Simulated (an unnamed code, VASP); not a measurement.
**GaCu in VASP and in the unnamed code**

```
Ga Cu
1.0
     0.00000    2.49861    2.49861
     2.49861    0.00000    2.49861
     2.49861    2.49861    0.00000
Ga Cu
1 1
Direct
  0.50000 0.50000 0.50000
  0.00000 0.00000 0.00000
```

Alike in both runs: task single point; functional PBE; k mesh 6 × 6 × 6; occupations gaussian, width 0.1 eV; no spin polarisation.

|  | VASP | unnamed code |
| --- | --- | --- |
| version | VASP 6.6.1 | unnamed code |
| potentials or method | VASP PAW PBE potentials, release 64 (Ga_d, Cu) | scalar-relativistic, plane waves, PAW |
| plane-wave cutoff (eV) | 520 | 420 |
| valence electrons in the cell | 24 | 32 |

|  | VASP | unnamed code | unnamed code less VASP |
| --- | --- | --- | --- |
| gap on the k mesh at the Fermi level (eV) | none | none | - |
| pressure (GPa) | 5.1 | 4.8 | -0.26 |

A gap of «none» marks a metal or a gap that the smearing closes. VASP's potentials hold 24 valence electrons a cell and the unnamed code's 32, so a difference there can come from the potentials and not from the codes.

The k mesh is coarse, so the values compare programs but aren't converged.

How long it took:

- unnamed code: 0.87 s of wall time on 1 thread of an Arm Neoverse V1, started by `dft run input.yaml --threads 1 --pin off --max-ram 2048MiB --backend cpu --events-out ev --progress --plain --runs-dir out`.

Each run was timed once on a shared host, so it is rough. A run may also have computed things that aren't shown. The unnamed code was a development build. These times show the scale of the cost.
